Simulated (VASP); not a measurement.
Input of a VASP 6.6.1 run:

INCAR

```
SYSTEM = GaP
PREC = Accurate ; ENCUT = 500
EDIFF = 1E-6 ; ISMEAR = 0
SIGMA = 0.02 ; LREAL = .FALSE.
LASPH = .TRUE. ; NELM = 120
ALGO = Normal ; ISIF = 2
LWAVE = .FALSE. ; LCHARG = .TRUE.
GGA = PE ; LELF = .TRUE.
LVHAR = .TRUE. ; NBANDS = 16
GGA_COMPAT = .FALSE.
```

Contents of KPOINTS:

```
Automatic mesh
0
G
  10 10 10
  0 0 0
```

The input POSCAR:

```
GaP
1.0
    0.0000000000      2.7200000000      2.7200000000
    2.7200000000      0.0000000000      2.7200000000
    2.7200000000      2.7200000000      0.0000000000
Ga P
1 1
Direct
    0.0000000000      0.0000000000      0.0000000000
    0.2500000000      0.2500000000      0.2500000000
```

Potentials or basis: VASP PAW PBE potentials, release 64 (Ga_d, P).

Launch:

```bash
$ cat potpaw_PBE.64/Ga_d/POTCAR potpaw_PBE.64/P/POTCAR > POTCAR
$ mpirun -np 1 vasp_std > vasp.out
```

Estimate the pressure.

2.9 GPa.

Predict the band gap on the k mesh.

1.60 eV (least direct gap 1.87 eV).

A k mesh can miss the band edges.

The PBE single point behind this (2 atoms in its input) took 24 s of wall time on one MPI rank of Intel Xeon (Emerald Rapids). The host was shared with other jobs.
